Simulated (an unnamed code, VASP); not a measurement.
One calculation of TlBr, two programs

```
Tl Br
1.0
     4.05183    0.00000    0.00000
     0.00000    4.05183    0.00000
     0.00000    0.00000    4.05183
Tl Br
1 1
Direct
  0.00000 0.00000 0.00000
  0.50000 0.50000 0.50000
```

Change from the starting cell: volume scaled by 1, PAW files.

Alike in both runs: task single point; functional PBE; k mesh 12 × 12 × 12; occupations fermi-dirac, width 0.08 eV; no spin polarisation.

|  | VASP | unnamed code |
| --- | --- | --- |
| version | VASP 6.6.1 | unnamed code |
| potentials or method | VASP PAW PBE potentials, release 64 (Tl_d, Br) | PAW with the unnamed code's default frozen-core files, scalar-relativistic |
| plane-wave cutoff (eV) | 500 | 420 |
| valence electrons in the cell | 20 | 20 |

```tsv
	VASP	unnamed code	unnamed code less VASP
pressure (GPa)	0.0	0.0	+0.03
```

With one functional, cell and mesh, what is left measures potentials, basis and numerics.

Neither program's run includes spin-orbit coupling.

Run times:

|  | VASP | unnamed code |
| --- | --- | --- |
| wall time | not given | 7.1 s |
| run on | 1 core | 1 thread |
| processor | virtual AMD Turin | Arm Neoverse V1 |
| launch command | `mpirun -np 1 vasp_std > vasp.out` | `dft run input.yaml --threads 1 --pin off --max-ram 2048MiB --backend cpu --events-out ev --progress --plain --runs-dir out` |

Each run was timed once on a host shared with other jobs, which can slow it. A time includes anything else that the run computed. The unnamed code was a development build. These times show the scale of the cost.
